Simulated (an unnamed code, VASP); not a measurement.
## Mg9O8: VASP beside the unnamed code

```
Mg O
1.0
     0.00000    3.87600    3.87600
     3.87600    0.00000    3.87600
     3.87600    3.87600    0.00000
Mg O
9 8
Direct
  0.00497 0.99842 0.99826
  0.95117 0.11843 0.46539
  0.99307 0.48270 0.03669
  0.99301 0.48299 0.48752
  0.52282 0.98573 0.98176
  0.52274 0.98571 0.50985
  0.48648 0.47409 0.01989
  0.53152 0.49525 0.48666
  0.08235 0.69896 0.60952
  0.27285 0.22744 0.24993
  0.24821 0.26673 0.74251
  0.27503 0.73466 0.22951
  0.27525 0.73442 0.76105
  0.73989 0.26031 0.23173
  0.73977 0.26064 0.76816
  0.75314 0.75591 0.24549
  0.72658 0.68171 0.79587
```

Alike in both runs: functional PBE; dispersion D3(BJ); k mesh 2 × 2 × 2; occupations gaussian, width 0.02 eV; no spin polarisation.

The unnamed code relaxed the structure, and its values are those at the end. VASP's run is a single point on that final structure, the one shown.

|  | VASP | unnamed code |
| --- | --- | --- |
| version | VASP 6.6.1 | unnamed code |
| potentials or method | VASP PAW PBE potentials, release 64 (Mg, O) | scalar-relativistic, plane waves, PAW |
| plane-wave cutoff (eV) | 520 | 420 |
| valence electrons in the cell | 66 | 138 |

VASP gave:

- rms of the force components (eV/Å): 0.072

Which values does the unnamed code return?

rms of the force components (eV/Å): 0.006.

VASP's potentials hold 66 valence electrons a cell and the unnamed code's 138, so a difference there can come from the potentials and not from the codes.

The k mesh is coarse, so the values compare programs but aren't converged.

Time and hardware:

|  | VASP | unnamed code |
| --- | --- | --- |
| wall time | not given | 73 s |
| run on | 1 core | 1 thread |
| processor | Intel Xeon Platinum 8259CL (Skylake/Cascade Lake) | AMD EPYC 7B13 (Zen 3) |
| launch command | `mpirun -np 1 vasp_std > vasp.out` | `dft run input.yaml --threads 1 --pin off --max-ram 3072MiB --backend cpu --events-out ev --progress --plain --runs-dir out` |

Each time is that of a single run on a host shared with other jobs, which can slow it. The unnamed code's time covers its whole relaxation, of 29 steps. The unnamed code was a development build.
